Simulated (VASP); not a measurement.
Input of a VASP 6.6.1 run:

INCAR

```
SYSTEM = AlN
PREC     = Accurate       ! precision mode
ENCUT    = 600            ! plane-wave cutoff, eV
EDIFF    = 1E-6           ! SCF threshold, eV
ISMEAR   = 0              ! smearing method
SIGMA    = 0.02           ! smearing width, eV
LREAL    = .FALSE.        ! projectors in reciprocal space
LASPH    = .TRUE.         ! aspherical terms in the spheres
NELM     = 120            ! most SCF steps
ALGO     = Normal         ! electronic algorithm
ISIF     = 2              ! what is computed and relaxed
LWAVE    = .FALSE.        ! write WAVECAR
LCHARG   = .FALSE.        ! write CHGCAR
NBANDS   = 11             ! bands
GGA_COMPAT= .FALSE.
```

KPOINTS

```
Automatic mesh
0
G
  8 8 8
  0 0 0
```

File POSCAR:

```
AlN
1.0
    0.0000000000      2.1710428702      2.1710428702
    2.1710428702      0.0000000000      2.1710428702
    2.1710428702      2.1710428702      0.0000000000
Al N
1 1
Direct
    0.0000000000      0.0000000000      0.0000000000
    0.2500000000      0.2500000000      0.2500000000
```

Potentials or basis: VASP PAW LDA potentials, release 64 (Al, N).

Command:

```sh
$ cat potpaw_LDA.64/Al/POTCAR potpaw_LDA.64/N/POTCAR > POTCAR
$ mpirun -np 1 vasp_std > vasp.out
```

**Question.** Predict the pressure.

**Answer.** 0.6 GPa.

**Question.** What does it give for the band gap on the k mesh?

**Answer.** 3.23 eV (least direct gap 4.39 eV).

A k mesh can miss the band edges.

Run time: the LDA single point behind this (2 atoms in its input) took 8.3 s of wall time on one MPI rank of Intel Xeon (Emerald Rapids). The host was shared with other jobs.
